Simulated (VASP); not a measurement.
Nb2As: density of states with PBE

The system is Nb2As.

```xyz
3
Lattice="0.0000 3.0587 3.0587 3.0587 0.0000 3.0587 3.0587 3.0587 0.0000" Properties=species:S:1:pos:R:3 pbc="T T T"
Nb    1.5294    1.5294    1.5294
Nb    4.5881    4.5881    4.5881
As    3.0587    3.0587    3.0587
```

```
Program                 : VASP 6.6.1
Task                    : density of states
Functional              : PBE
Potentials or basis     : VASP PAW PBE potentials, release 64 (Nb_sv, As)
Cutoff                  : 520 eV
k mesh                  : 14 × 14 × 14
Occupations             : gaussian, width 0.1 eV
Spin                    : no spin polarisation
Dipole correction       : no
k mesh for the DOS      : 21 × 21 × 21
Occupations for the DOS : tetrahedron
Further INCAR settings  : ALGO = Normal; EDIFF = 1e-07
```

- Valence electrons inside the program's atomic spheres: Nb 10.69; As 2.94

Levels at points of the mesh, in eV from the Fermi level:
```tsv
k point	band 13	band 14	band 15	band 16	band 17	band 18	band 19
(0.00, 0.00, 0.00)	-2.97	-2.97	-0.19	2.21	2.21	2.21	4.15
```

It took 6.4 min on 1 thread of Intel(R) Xeon(R) Platinum 8375C CPU @ 2.90GHz (Ice Lake) (shared host), peak memory 0.39 GiB.
